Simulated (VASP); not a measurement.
# Nb2N in VASP: further runs, part 2 of 2

VASP 6.6.1. The steps go on from the part before.

## 5. Single point, PBE+D3(BJ)

This run uses another cell than the first one.

Input file INCAR:

```
PREC = Accurate
ENCUT = 520
EDIFF = 1E-6
ISMEAR = 0
SIGMA = 0.1
LREAL = F
LASPH = T
NELM = 120
ALGO = Normal
ISIF = 2
LWAVE = F
LCHARG = F
LDIPOL = T
IDIPOL = 3
DIPOL = 0.5 0.5 0.500
GGA = PE
IVDW = 12
NBANDS = 22
GGA_COMPAT = F
NELMDL = -8
```

Input file KPOINTS:

```
regular mesh
0
Gamma
  15 15 1
```

Input file POSCAR:

```
Nb2N
1.0
    3.1150000000      0.0000000000      0.0000000000
   -1.5575000000      2.6976691328      0.0000000000
    0.0000000000      0.0000000000     30.0000000000
Nb N
2 1
Direct
    0.3333333333      0.6666666667      0.5367666667
    0.6666666667      0.3333333333      0.4632333333
    0.0000000000      0.0000000000      0.5000000000
```

Potentials or basis: VASP PAW PBE potentials, release 64 (Nb_sv, N).

Started as:

```console
$ cat potpaw_PBE.64/Nb_sv/POTCAR potpaw_PBE.64/N/POTCAR > POTCAR
$ mpirun -np 1 vasp_std > vasp.out
```

OUTCAR:

```text
PREC = Accurate
   ENCUT = 520
   EDIFF = 1E-6
   ISMEAR = 0
   LREAL = F
   LASPH = T
   NELM = 120
   ISIF = 2
   GGA = PE
   IVDW = 12
   NELMDL = -8
 IVDW          = 12

 ion  position               nearest neighbor table
   1  0.333  0.667  0.537-   3 2.11   3 2.11   3 2.11   2 2.85   2 2.85   2 2.85
   2  0.667  0.333  0.463-   3 2.11   3 2.11   3 2.11   1 2.85   1 2.85   1 2.85
   3  0.000  0.000  0.500-   1 2.11   2 2.11   2 2.11   1 2.11   2 2.11   1 2.11

  LATTYP: Found a hexagonal cell.
 ALAT       =     3.1150000000
 C/A-ratio  =     9.6308186196

  Lattice vectors:

 A1 = (   3.1150000000,   0.0000000000,   0.0000000000)
 A2 = (  -1.5575000000,   2.6976691328,   0.0000000000)
 A3 = (   0.0000000000,   0.0000000000,  30.0000000000)

Analysis of symmetry for initial positions (statically):
=====================================================================
 Subroutine PRICEL returns:
 Original cell was already a primitive cell.

 Routine SETGRP: Setting up the symmetry group for a
 hexagonal supercell.

 Subroutine GETGRP returns: Found 12 space group operations
 (whereof 12 operations were pure point group operations)
 out of a pool of 24 trial point group operations.

The static configuration has the point symmetry D_3d.

Analysis of symmetry for dynamics (positions and initial velocities):
=====================================================================
 Subroutine PRICEL returns:
 Original cell was already a primitive cell.

 Routine SETGRP: Setting up the symmetry group for a
 hexagonal supercell.

 Subroutine GETGRP returns: Found 12 space group operations
 (whereof 12 operations were pure point group operations)
 out of a pool of 24 trial point group operations.

The dynamic configuration has the point symmetry D_3d.

 Subroutine INISYM returns: Found 12 space group operations
 (whereof 12 operations are pure point group operations),
 and found     1 'primitive' translations

----------------------------------------------------------------------------------------

                                     Primitive cell

  volume of cell :     252.0972

  direct lattice vectors                    reciprocal lattice vectors
     3.115000000  0.000000000  0.000000000     0.321027287  0.185345191  0.000000000
    -1.557500000  2.697669133  0.000000000     0.000000000  0.370690382  0.000000000
     0.000000000  0.000000000 30.000000000     0.000000000  0.000000000  0.033333333

  length of vectors
     3.115000000  3.115000000 30.000000000     0.370690382  0.370690382  0.033333333

  position of ions in fractional coordinates (direct lattice)
     0.333333333  0.666666667  0.536766667
     0.666666667  0.333333333  0.463233333
     0.000000000  0.000000000  0.500000000

  ion indices of the primitive-cell ions
   primitive index   ion index
                 1           1
                 2           2
                 3           3

----------------------------------------------------------------------------------------

 KPOINTS: regular mesh

Automatic generation of k-mesh.
 Grid dimensions read from file:
 generate k-points for:   15   15    1

 Generating k-lattice:

  Cartesian coordinates                     Fractional coordinates (reciprocal lattice)
[... 22 lines left out ...]
  0.333333 -0.000000  0.000000      6.000000
[... 16 lines left out ...]
  0.333333  0.200000  0.000000     12.000000
  0.400000  0.200000  0.000000      6.000000
 [... further k-points ...]
   k-points           NKPTS =     27   k-points in BZ     NKDIM =     27   number of bands    NBANDS=     22
   number of dos      NEDOS =    301   number of ions     NIONS =      3
   total plane-waves  NPLWV = 129024
   dimension x,y,z NGX =    24 NGY =   24 NGZ =  224
   dimension x,y,z NGXF=    48 NGYF=   48 NGZF=  448
   ions per type =               2   1
   NGX,Y,Z   is equivalent  to a cutoff of  12.81, 12.81, 12.41 a.u.
   NGXF,Y,Z  is equivalent  to a cutoff of  25.62, 25.62, 24.83 a.u.
 SYSTEM =  unknown system
   PREC   = accura    normal or accurate (medium, high low for compatibility)
   ISTART =      0    job   : 0-new  1-cont  2-samecut
   ICHARG =      2    charge: 1-file 2-atom 10-const
   ISPIN  =      1    spin polarized calculation?
   LNONCOLLINEAR =      F non collinear calculations
   LSORBIT =      F    spin-orbit coupling
   LASPH  =      T    aspherical Exc in radial PAW
   ENCUT  =  520.0 eV  38.22 Ry    6.18 a.u.   5.79  5.79 55.78*2*pi/ulx,y,z
   NELM   =    120;   NELMIN=  2; NELMDL= -8     # of ELM steps
   EDIFF  = 0.1E-05   stopping-criterion for ELM
   LREAL  =      F    real-space projection
   EDIFFG = 0.1E-04   stopping-criterion for IOM
   NSW    =      0    number of steps for IOM
   IBRION =     -1    ionic relax: 0-MD 1-quasi-New 2-CG
   NFREE  =      0    steps in history (QN), initial steepest desc. (CG)
   ISIF   =      2    stress and relaxation
   ISYM   =      2    0-nonsym 1-usesym 2-fastsym
   POTIM  = 0.5000    time-step for ionic-motion
   TEBEG  =    0.0;   TEEND  =   0.0 temperature during run
   PSTRESS=    0.0 pullay stress
   NELECT =      31.0000    total number of electrons
   NUPDOWN=      -1.0000    fix difference up-down
   EMIN   =  10.00;   EMAX   =-10.00  energy-range for DOS
   EFERMI =   0.00;   METHOD = LEGACY
   ISMEAR =     0;   SIGMA  =   0.10  broadening in eV -4-tet -1-fermi 0-gaus
   EFERMI_NEDOS =   21; number of points for ismear=-14 and -15
   IALGO  =     38    algorithm
   IMIX   =      4    mixing-type and parameters
     AMIX     =   0.40;   BMIX     =  1.00
     AMIX_MAG =   1.60;   BMIX_MAG =  1.00
  volume/ion in A,a.u.               =      84.03       567.08
  Fermi-wavevector in a.u.,A,eV,Ry     =   0.814091  1.538408  9.017173  0.662743
  Thomas-Fermi vector in A             =   1.923934
   LORBIT       =      0    0 simple, 1 ext, 2 COOP (PROOUT), +10 PAW based schemes
   GGA     = PE    functional components
   LHFCALC =     F    Hartree Fock is set to
   AEXX    =    0.0000 exact exchange contribution
   IVDW    =    12    specifies the selected vdW correction
   LEPSILON=     F    determine dielectric tensor
   LRPA    =     F    only Hartree local field effects (RPA)
 non-spin polarized calculation
 Gauss-broadening in eV      SIGMA  =   0.10
  energy-cutoff  :      520.00
  volume of cell :      252.10
 maximum number of plane-waves:      6828
 NGX is ok and might be reduce to    24
   NGX = 11   NGY = 11   NGZ =111

 number of electron      31.0000001 magnetization

 dipolmoment           0.000000      0.000000      0.000000 electrons x Angstroem

 Free energy of the ion-electron system (eV)
  ---------------------------------------------------
  ext. energy  EPLUGINS =         0.00000000
  ---------------------------------------------------
  free energy    TOTEN  =       -28.51266909 eV

  energy without entropy =      -28.50512116  energy(sigma->0) =      -28.50889512

 E-fermi :  -1.8603     XC(G=0):  -2.7208

 val. band max:       -1.8764033810   @ k =   0.2000   0.0000   0.0000
 cond. band min:      -1.8473493041   @ k =   0.2667   0.1333   0.0000
 fundamental gap:      0.0290540770
 Fermi energy:        -1.8602969127

 k-point     1 :       0.0000    0.0000    0.0000
  band No.  band energies     occupation
      1     -57.4160      2.00000
      2     -57.2257      2.00000
      3     -34.1148      2.00000
      4     -33.1320      2.00000
      5     -33.1320      2.00000
      6     -33.1076      2.00000
[... 589 lines left out ...]
     21       2.7596      0.00000
     22       3.0697      0.00000

 [... further k-points ...]

------------------------ aborting loop because EDIFF is reached ----------------------------------------

 vacuum level on the upper side and lower side of the slab       (xc-potential included)        -0.009        -0.009

 Edisp (eV)   -0.96488

 E8    (eV) :    -0.4624

  FORCE on cell =-STRESS in cart. coord.  units (eV):
  Direction    XX          YY          ZZ          XY          YZ          ZX
  --------------------------------------------------------------------------------------
  -------------------------------------------------------------------------------------
  Total       0.82895     0.82895     1.58930     0.00000     0.00000     0.00000
  in kB       5.26833     5.26833    10.10061     0.00000     0.00000     0.00000
  external pressure =        6.88 kB  Pullay stress =        0.00 kB

 VOLUME and BASIS-vectors are now :
 -----------------------------------------------------------------------------
  energy-cutoff  :      520.00
  volume of cell :      252.10
      direct lattice vectors                 reciprocal lattice vectors
     3.115000000  0.000000000  0.000000000     0.321027287  0.185345191  0.000000000
    -1.557500000  2.697669133  0.000000000     0.000000000  0.370690382  0.000000000
     0.000000000  0.000000000 30.000000000     0.000000000  0.000000000  0.033333333

 POSITION                                       TOTAL-FORCE (eV/Angst)
 -----------------------------------------------------------------------------------
     -0.00000      1.79845     16.10300         0.000000      0.000000      0.738971
      1.55750      0.89922     13.89700        -0.000000     -0.000000     -0.738971
      0.00000      0.00000     15.00000         0.000000      0.000000     -0.000000
 -----------------------------------------------------------------------------------
    total drift:                                0.000000      0.000000      0.000000

  FREE ENERGIE OF THE ION-ELECTRON SYSTEM (eV)
  ---------------------------------------------------
  free  energy   TOTEN  =       -29.4775513731 eV

  energy  without entropy=      -29.4700034424  energy(sigma->0) =      -29.47377741

 vacuum level on the upper side and lower side of the slab         2.773         2.773
```

Run time: 8.8 min. Hardware: 1 thread of Intel Xeon 8259CL, shared host; peak memory 0.42 GiB.

Results:

- Free energy: -29.4776 eV
- Largest force: 0.739 eV/Å
- Band gap on the k mesh: zero (an odd number of electrons rules out a gap without spin polarisation)
- Dispersion energy per atom: -0.322 eV

Forces on the atoms (eV/Å):
```
Nb   0.000  0.000  0.739
Nb   0.000  0.000 -0.739
N    0.000  0.000  0.000
```

## 6. Overview

| cell | gap on the mesh (eV) | largest force (eV/Å) |
| --- | --- | --- |
| a = 3.053, b = 3.053, c = 30.000 Å, angles 90.0, 90.0, 120.0°, 3 atoms, atomic positions A | none | 0.65 |
| a = 3.053, b = 3.053, c = 30.000 Å, angles 90.0, 90.0, 120.0°, 3 atoms, atomic positions B | none | 0.41 |
| a = 3.115, b = 3.115, c = 30.000 Å, angles 90.0, 90.0, 120.0°, 3 atoms, atomic positions C | none | 2.27 |
| a = 3.115, b = 3.115, c = 30.000 Å, angles 90.0, 90.0, 120.0°, 3 atoms, atomic positions D | none | 0.74 |

Alike in all rows: task single point; level PBE+D3(BJ); potentials or basis VASP PAW PBE potentials, release 64 (Nb_sv, N); no spin polarisation; k mesh 15 × 15 × 1; cutoff (eV) 520; smearing gaussian 0.1 eV.

Absolute energies hang on the potentials; compare differences alone.
